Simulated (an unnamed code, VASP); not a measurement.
**Two plane-wave programs on Re2GeSe3**

```
CELL_PARAMETERS angstrom
3.05760 0.00000 0.00000
0.00000 3.05760 0.00000
0.00000 0.00000 12.50323
ATOMIC_POSITIONS crystal
Re 0.00000 0.00000 0.00702
Re 0.50000 0.50000 0.48876
Ge 0.50000 0.50000 0.14030
Se 0.00000 0.00000 0.60967
Se 0.00000 0.00000 0.36351
Se 0.50000 0.50000 0.89074
```

Change from the starting cell: species swapped into the AlSi3W2 type (P4mm, No. 99).

Alike in both runs: task relaxation of cell and atoms; functional PBE; k mesh 6 × 6 × 2; occupations gaussian, width 0.1 eV; collinear spin.

```csv
,VASP,unnamed code
version,VASP 6.6.1,unnamed code
potentials or method,"VASP PAW PBE potentials, release 64 (Re, Ge_d, Se)","scalar-relativistic, plane waves, PAW"
plane-wave cutoff (eV),600,420
valence electrons in the cell,46,92
```

|  | VASP | unnamed code | unnamed code less VASP |
| --- | --- | --- | --- |
| gap on the k mesh at the Fermi level, each at its own relaxed structure (eV) | none | none | - |
| net moment per atom (μB) | 0.00 | 0.00 | 0.000 |
| relaxed volume (Å³/atom) | 19.74 | 19.67 | -0.069 |
| relaxed length of the cell vector where the two differ most in proportion (Å) | 12.795 | 12.779 | -0.0164 |

A gap of «none» marks a metal or a gap that the smearing closes. VASP's potentials hold 46 valence electrons a cell and the unnamed code's 92, so a difference there can come from the potentials and not from the codes. The unnamed code's warnings: seeded moment not kept.

Neither program's run includes spin-orbit coupling.

Run times:

|  | VASP | unnamed code |
| --- | --- | --- |
| wall time | not given | 225 s |
| run on | 1 core | 1 thread |
| processor | Intel Xeon 8259CL | Intel Xeon at 2.7 GHz |
| launch command | `mpirun -np 1 vasp_std > vasp.out` | `dft run input.yaml --threads 1 --pin off --max-ram 2560MiB --backend cpu --events-out ev --progress --plain --runs-dir out` |

Each time is that of a single run on a shared host, so it is rough. The unnamed code's time covers its whole relaxation, of 6 steps. The unnamed code was a development build.
